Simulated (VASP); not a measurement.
# RbSrCl3 (P4/mmm) in VASP: single point with LDA

Aim: the single point of RbSrCl3 with LDA.

Program: VASP 6.6.1. These are calculated values, not measurements. Logs are shortened: lines on timing, memory, paths and dates and some standing lists are left out, and cuts for length are marked.

### 1 The cell of the first run

It takes space group P4/mmm (No. 123, tetragonal). The conventional cell has a = 5.525 Å, b = 5.525 Å, c = 5.782 Å, α = 90.00°, β = 90.00°, γ = 90.00°. Within 5.1 Å of Rb (site symmetry 4/mmm) lie 12 Cl at 3.91 to 4.00 Å and 8 Sr at 4.86 Å. Within 3.6 Å of Sr (site symmetry 4/mmm) lie 6 Cl at 2.76 to 2.89 Å. Within 3.6 Å of Cl (site symmetry mmm) lie 2 Sr at 2.76 Å. Cl (site symmetry 4/mmm) has 2 Sr at 2.89 Å and 4 Rb at 3.91 Å and 8 Cl at 4.00 Å within 4.0 Å.

### 2 Single point, LDA (strain -0.030 along x and y, +0.015 along z)

The input, INCAR:

```
PREC = Accurate ; ENCUT = 500
EDIFF = 1E-6 ; ISMEAR = 0
SIGMA = 0.05 ; LREAL = False
LASPH = True ; NELM = 120
ALGO = Normal ; ISIF = 2
LWAVE = False ; LCHARG = True
LELF = True ; LVHAR = True
NBANDS = 28 ; GGA_COMPAT = False
```

The input, KPOINTS:

```
regular mesh
0
Gamma
  4 4 4
```

The input, POSCAR:

```
RbSrCl3
1.0
    5.5254148800      0.0000000000      0.0000000000
    0.0000000000      5.5254148800      0.0000000000
    0.0000000000      0.0000000000      5.7817485600
Rb Sr Cl
1 1 3
Direct
    0.5000000000      0.5000000000      0.5000000000
    0.0000000000      0.0000000000      0.0000000000
    0.5000000000      0.0000000000      0.0000000000
    0.0000000000      0.5000000000      0.0000000000
    0.0000000000      0.0000000000      0.5000000000
```

Potentials or basis: VASP PAW LDA potentials, release 64 (Rb_sv, Sr_sv, Cl).

Started as:

```sh
> cat potpaw_LDA.64/Rb_sv/POTCAR potpaw_LDA.64/Sr_sv/POTCAR potpaw_LDA.64/Cl/POTCAR > POTCAR
> mpirun -np 1 vasp_std > vasp.out
```

OUTCAR:

```text
PREC = Accurate
   ENCUT = 500
   EDIFF = 1E-6
   ISMEAR = 0
   LREAL = False
   LASPH = True
   NELM = 120
   ISIF = 2

 ion  position               nearest neighbor table
   1  0.500  0.500  0.500-   5 3.91   5 3.91   5 3.91   5 3.91   4 4.00   3 4.00   4 4.00   3 4.00
                             4 4.00   3 4.00   4 4.00   3 4.00   2 4.86   2 4.86   2 4.86   2 4.86
   2  0.000  0.000  0.000-   3 2.76   4 2.76   4 2.76   3 2.76   5 2.89   5 2.89   1 4.86   1 4.86
                             1 4.86   1 4.86   1 4.86   1 4.86   1 4.86   1 4.86
   3  0.500  0.000  0.000-   2 2.76   2 2.76   1 4.00   1 4.00   1 4.00   1 4.00
   4  0.000  0.500  0.000-   2 2.76   2 2.76   1 4.00   1 4.00   1 4.00   1 4.00
   5  0.000  0.000  0.500-   2 2.89   2 2.89   1 3.91   1 3.91   1 3.91   1 3.91

  LATTYP: Found a simple tetragonal cell.
 ALAT       =     5.5254148800
 C/A-ratio  =     1.0463917526

  Lattice vectors:

 A1 = (   5.5254148800,   0.0000000000,   0.0000000000)
 A2 = (   0.0000000000,   5.5254148800,   0.0000000000)
 A3 = (   0.0000000000,   0.0000000000,   5.7817485600)

Analysis of symmetry for initial positions (statically):
=====================================================================
 Subroutine PRICEL returns:
 Original cell was already a primitive cell.

 Routine SETGRP: Setting up the symmetry group for a
 simple tetragonal supercell.

 Subroutine GETGRP returns: Found 16 space group operations
 (whereof 16 operations were pure point group operations)
 out of a pool of 16 trial point group operations.

The static configuration has the point symmetry D_4h.

Analysis of symmetry for dynamics (positions and initial velocities):
=====================================================================
 Subroutine PRICEL returns:
 Original cell was already a primitive cell.

 Routine SETGRP: Setting up the symmetry group for a
 simple tetragonal supercell.

 Subroutine GETGRP returns: Found 16 space group operations
 (whereof 16 operations were pure point group operations)
 out of a pool of 16 trial point group operations.

The dynamic configuration has the point symmetry D_4h.

 Subroutine INISYM returns: Found 16 space group operations
 (whereof 16 operations are pure point group operations),
 and found     1 'primitive' translations

----------------------------------------------------------------------------------------

                                     Primitive cell

  volume of cell :     176.5180

  direct lattice vectors                    reciprocal lattice vectors
     5.525414880  0.000000000  0.000000000     0.180981885  0.000000000  0.000000000
     0.000000000  5.525414880  0.000000000     0.000000000  0.180981885  0.000000000
     0.000000000  0.000000000  5.781748560     0.000000000  0.000000000  0.172958058

  length of vectors
     5.525414880  5.525414880  5.781748560     0.180981885  0.180981885  0.172958058

  position of ions in fractional coordinates (direct lattice)
     0.500000000  0.500000000  0.500000000
     0.000000000  0.000000000  0.000000000
     0.500000000  0.000000000  0.000000000
     0.000000000  0.500000000  0.000000000
     0.000000000  0.000000000  0.500000000

  ion indices of the primitive-cell ions
   primitive index   ion index
                 1           1
                 2           2
                 3           3
                 4           4
                 5           5

----------------------------------------------------------------------------------------

 KPOINTS: regular mesh

Automatic generation of k-mesh.
 Grid dimensions read from file:
 generate k-points for:    4    4    4

 Generating k-lattice:

  Cartesian coordinates                     Fractional coordinates (reciprocal lattice)
     0.045245471  0.000000000  0.000000000     0.250000000  0.000000000  0.000000000
     0.000000000  0.045245471  0.000000000     0.000000000  0.250000000  0.000000000
     0.000000000  0.000000000  0.043239514     0.000000000  0.000000000  0.250000000

  Length of vectors
     0.045245471  0.045245471  0.043239514

  Shift w.r.t. Gamma in fractional coordinates (k-lattice)
     0.000000000  0.000000000  0.000000000

 Subroutine IBZKPT returns following result:
 ===========================================

 Found     18 irreducible k-points:

 Following reciprocal coordinates:
            Coordinates               Weight
  0.000000  0.000000  0.000000      1.000000
  0.250000  0.000000  0.000000      4.000000
  0.500000  0.000000  0.000000      2.000000
  0.250000  0.250000  0.000000      4.000000
  0.500000  0.250000  0.000000      4.000000
  0.500000  0.500000  0.000000      1.000000
[... 10 lines left out ...]
  0.500000  0.250000  0.500000      4.000000
  0.500000  0.500000  0.500000      1.000000
   k-points           NKPTS =     18   k-points in BZ     NKDIM =     18   number of bands    NBANDS=     28
   number of dos      NEDOS =    301   number of ions     NIONS =      5
   total plane-waves  NPLWV =  67200
   dimension x,y,z NGX =    40 NGY =   40 NGZ =   42
   dimension x,y,z NGXF=    80 NGYF=   80 NGZF=   84
   ions per type =               1   1   3
   NGX,Y,Z   is equivalent  to a cutoff of  12.04, 12.04, 12.08 a.u.
   NGXF,Y,Z  is equivalent  to a cutoff of  24.07, 24.07, 24.15 a.u.
 SYSTEM =  unknown system
   PREC   = accura    normal or accurate (medium, high low for compatibility)
   ISTART =      0    job   : 0-new  1-cont  2-samecut
   ICHARG =      2    charge: 1-file 2-atom 10-const
   ISPIN  =      1    spin polarized calculation?
   LNONCOLLINEAR =      F non collinear calculations
   LSORBIT =      F    spin-orbit coupling
   LASPH  =      T    aspherical Exc in radial PAW
   ENCUT  =  500.0 eV  36.75 Ry    6.06 a.u.  10.07 10.07 10.54*2*pi/ulx,y,z
   NELM   =    120;   NELMIN=  2; NELMDL= -5     # of ELM steps
   EDIFF  = 0.1E-05   stopping-criterion for ELM
   LREAL  =      F    real-space projection
   EDIFFG = 0.1E-04   stopping-criterion for IOM
   NSW    =      0    number of steps for IOM
   IBRION =     -1    ionic relax: 0-MD 1-quasi-New 2-CG
   NFREE  =      0    steps in history (QN), initial steepest desc. (CG)
   ISIF   =      2    stress and relaxation
   ISYM   =      2    0-nonsym 1-usesym 2-fastsym
   POTIM  = 0.5000    time-step for ionic-motion
   TEBEG  =    0.0;   TEEND  =   0.0 temperature during run
   PSTRESS=    0.0 pullay stress
   NELECT =      40.0000    total number of electrons
   NUPDOWN=      -1.0000    fix difference up-down
   EMIN   =  10.00;   EMAX   =-10.00  energy-range for DOS
   EFERMI =   0.00;   METHOD = LEGACY
   ISMEAR =     0;   SIGMA  =   0.05  broadening in eV -4-tet -1-fermi 0-gaus
   EFERMI_NEDOS =   21; number of points for ismear=-14 and -15
   IALGO  =     38    algorithm
   IMIX   =      4    mixing-type and parameters
     AMIX     =   0.40;   BMIX     =  1.00
     AMIX_MAG =   1.60;   BMIX_MAG =  1.00
  volume/ion in A,a.u.               =      35.30       238.24
  Fermi-wavevector in a.u.,A,eV,Ry     =   0.998080  1.886097 13.553618  0.996163
  Thomas-Fermi vector in A             =   2.130279
   LORBIT       =      0    0 simple, 1 ext, 2 COOP (PROOUT), +10 PAW based schemes
   GGA     = CA    functional components
   LHFCALC =     F    Hartree Fock is set to
   AEXX    =    0.0000 exact exchange contribution
   IVDW    =     0    specifies the selected vdW correction
   LEPSILON=     F    determine dielectric tensor
   LRPA    =     F    only Hartree local field effects (RPA)
 non-spin polarized calculation
 Gauss-broadening in eV      SIGMA  =   0.05
  energy-cutoff  :      500.00
  volume of cell :      176.52
 maximum number of plane-waves:      4540
   NGX = 21   NGY = 21   NGZ = 21

 number of electron      40.0000014 magnetization

 Free energy of the ion-electron system (eV)
  ---------------------------------------------------
  ext. energy  EPLUGINS =         0.00000000
  ---------------------------------------------------
  free energy    TOTEN  =       -20.76503005 eV

  energy without entropy =      -20.76503005  energy(sigma->0) =      -20.76503005

 E-fermi :  -1.4288     XC(G=0):  -7.8707

 val. band max:       -1.6745634935   @ k =   0.5000   0.5000   0.5000
 cond. band min:       2.6074458182   @ k =   0.0000   0.0000   0.0000
 fundamental gap:      4.2820093118
 Fermi energy:        -1.4287900658

 k-point     1 :       0.0000    0.0000    0.0000
  band No.  band energies     occupation
      1     -33.5808      2.00000
      2     -26.4138      2.00000
      3     -15.8669      2.00000
      4     -15.8669      2.00000
      5     -15.8103      2.00000
      6     -14.2265      2.00000
[... 20 lines left out ...]
     27       6.1522      0.00000
     28       6.4080      0.00000

 k-point     2 :       0.2500    0.0000    0.0000
  band No.  band energies     occupation
      1     -33.5804      2.00000
      2     -26.4136      2.00000
      3     -16.0785      2.00000
      4     -15.8659      2.00000
      5     -15.8093      2.00000
      6     -14.1534      2.00000
[... 20 lines left out ...]
     27       6.1607      0.00000
     28       6.4861      0.00000

 k-point     3 :       0.5000    0.0000    0.0000
  band No.  band energies     occupation
      1     -33.5800      2.00000
      2     -26.4134      2.00000
      3     -16.2431      2.00000
      4     -15.8649      2.00000
      5     -15.8083      2.00000
      6     -14.1434      2.00000
[... 20 lines left out ...]
     27       6.2681      0.00000
     28       6.5361      0.00000

 k-point     4 :       0.2500    0.2500    0.0000
  band No.  band energies     occupation
      1     -33.5800      2.00000
      2     -26.4134      2.00000
      3     -16.0801      2.00000
      4     -16.0748      2.00000
      5     -15.8083      2.00000
      6     -13.9871      2.00000
[... 20 lines left out ...]
     27       6.1636      0.00000
     28       6.7250      0.00000

 k-point     5 :       0.5000    0.2500    0.0000
  band No.  band energies     occupation
      1     -33.5796      2.00000
      2     -26.4132      2.00000
      3     -16.2421      2.00000
      4     -16.0764      2.00000
      5     -15.8073      2.00000
      6     -13.9716      2.00000
[... 20 lines left out ...]
     27       6.2827      0.00000
     28       6.6747      0.00000

 k-point     6 :       0.5000    0.5000    0.0000
  band No.  band energies     occupation
      1     -33.5792      2.00000
      2     -26.4130      2.00000
      3     -16.2410      2.00000
      4     -16.2410      2.00000
      5     -15.8063      2.00000
      6     -13.9552      2.00000
[... 277 lines left out ...]
      5     -15.8639      2.00000
      6     -14.1103      2.00000
[... 20 lines left out ...]
     27       6.4480      0.00000
     28       6.7336      0.00000

 k-point    16 :       0.2500    0.2500    0.5000
  band No.  band energies     occupation
      1     -33.5796      2.00000
      2     -26.4132      2.00000
      3     -16.0791      2.00000
      4     -16.0734      2.00000
      5     -16.0314      2.00000
      6     -13.8095      2.00000
[... 20 lines left out ...]
     27       6.3697      0.00000
     28       6.6582      0.00000

 k-point    17 :       0.5000    0.2500    0.5000
  band No.  band energies     occupation
      1     -33.5792      2.00000
      2     -26.4130      2.00000
      3     -16.2408      2.00000
      4     -16.0749      2.00000
      5     -16.0302      2.00000
      6     -13.7662      2.00000
[... 20 lines left out ...]
     27       6.6710      0.00000
     28       6.8231      0.00000

 k-point    18 :       0.5000    0.5000    0.5000
  band No.  band energies     occupation
      1     -33.5788      2.00000
      2     -26.4129      2.00000
      3     -16.2392      2.00000
      4     -16.2392      2.00000
      5     -16.0287      2.00000
      6     -13.5671      2.00000
[... 20 lines left out ...]
     27       6.7854      0.00000
     28       7.4927      0.00000

------------------------ aborting loop because EDIFF is reached ----------------------------------------

  FORCE on cell =-STRESS in cart. coord.  units (eV):
  Direction    XX          YY          ZZ          XY          YZ          ZX
  --------------------------------------------------------------------------------------
  -------------------------------------------------------------------------------------
  Total       -0.7024369     -0.7024369     -2.9144633      0.0000000      0.0000000      0.0000000
  in kB       -6.3757157     -6.3757157    -26.4533200      0.0000000      0.0000000      0.0000000
  external PRESSURE =     -13.0682505 kB  Pullay stress =       0.0000000 kB

 VOLUME and BASIS-vectors are now :
 -----------------------------------------------------------------------------
  energy-cutoff  :      500.00
  volume of cell :      176.52
      direct lattice vectors                 reciprocal lattice vectors
     5.525414880  0.000000000  0.000000000     0.180981885  0.000000000  0.000000000
     0.000000000  5.525414880  0.000000000     0.000000000  0.180981885  0.000000000
     0.000000000  0.000000000  5.781748560     0.000000000  0.000000000  0.172958058

 POSITION                                       TOTAL-FORCE (eV/Angst)
 -----------------------------------------------------------------------------------
      2.76271      2.76271      2.89087         0.000000      0.000000      0.000000
      0.00000      0.00000      0.00000         0.000000      0.000000      0.000000
      2.76271      0.00000      0.00000         0.000000      0.000000      0.000000
      0.00000      2.76271      0.00000         0.000000      0.000000      0.000000
      0.00000      0.00000      2.89087         0.000000      0.000000      0.000000
 -----------------------------------------------------------------------------------
    total drift:                                0.000000      0.000000     -0.000000

  FREE ENERGIE OF THE ION-ELECTRON SYSTEM (eV)
  ---------------------------------------------------
  free  energy   TOTEN  =       -20.7650300451 eV

  energy  without entropy=      -20.7650300451  energy(sigma->0) =      -20.76503005
```

Run time: 62 s. Hardware: 1 thread of Intel Xeon 8481C, shared host; peak memory 0.25 GiB.

What came out:

```
Free energy            : -20.7650 eV
Pressure               : -1.3 GPa
Band gap on the k mesh : 4.28 eV (least direct gap 4.50 eV)
```

Caveat: the cell differs from its parent crystal (strain -0.030 along x and y, +0.015 along z). A k mesh can miss the band edges.
